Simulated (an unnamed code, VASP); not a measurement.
## Sn: VASP beside the unnamed code

INCAR

```
ALGO = Fast
EDIFF = 1E-6
ENCUT = 520
GGA = PE
ISIF = 2
ISMEAR = 0
LASPH = T
LCHARG = F
LREAL = F
LWAVE = F
NBANDS = 21
NELM = 80
PREC = Accurate
SIGMA = 0.15
```

File KPOINTS:

```
k-points
0
Gamma
  18 18 18
```

File POSCAR:

```
Sn
1.0
   -3.0230045586      3.0230045586      1.5128261709
    3.0230045586     -3.0230045586      1.5128261709
    3.0230045586      3.0230045586     -1.5128261709
Sn
2
Direct
    0.7500000000      0.2500000000      0.5000000000
    0.0000000000      0.0000000000      0.0000000000
```

Input for the unnamed code:

```yaml
crystal:
  lattice:
    - [-3.0230045586, 3.0230045586, 1.5128261709]
    - [3.0230045586, -3.0230045586, 1.5128261709]
    - [3.0230045586, 3.0230045586, -1.5128261709]
  atoms:
    - { symbol: Sn, position: [0.75, 0.25, 0.5] }
    - { symbol: Sn, position: [0.0, 0.0, 0.0] }
basis:
  ecutwfc: 420
kpoints:
  mp_grid: { grid: [18, 18, 18] }
hamiltonian:
  xc: pbe
scf:
  occupations: { method: gaussian, width: 0.15 }
output:
  forces: true
  stress: true
  eigenvalues: true
```

Alike in both runs: task single point; functional PBE; k mesh 18 × 18 × 18; occupations gaussian, width 0.15 eV; no spin polarisation.

```csv
,VASP,unnamed code
version,VASP 6.6.1,unnamed code
potentials or method,"VASP PAW PBE potentials, release 64 (Sn_d)","scalar-relativistic, plane waves, PAW"
plane-wave cutoff (eV),520,420
valence electrons in the cell,28,28
```

|  | VASP | unnamed code | unnamed code less VASP |
| --- | --- | --- | --- |
| gap on the k mesh at the Fermi level (eV) | none | none | - |
| pressure (GPa) | 1.8 | 1.8 | +0.06 |
| traceless stress, the component that is largest in VASP (GPa) | 3.83 | 3.84 | +0.006 |

A gap of «none» marks a metal or a gap that the smearing closes.

Time and hardware:

|  | VASP | unnamed code |
| --- | --- | --- |
| wall time | not given | 11 s |
| run on | 1 core | 1 thread |
| processor | Intel Xeon 6975P-C (Granite Rapids) | Intel Xeon 6975P-C (Granite Rapids) |
| launch command | `mpirun -np 1 vasp_std > vasp.out` | `dft run input.yaml --threads 1 --pin off --max-ram 2560MiB --backend cpu --events-out ev --progress --plain --runs-dir out` |

Each run was timed once on a host shared with other jobs, which can slow it. A run may also have computed things that aren't shown. The unnamed code was a development build.
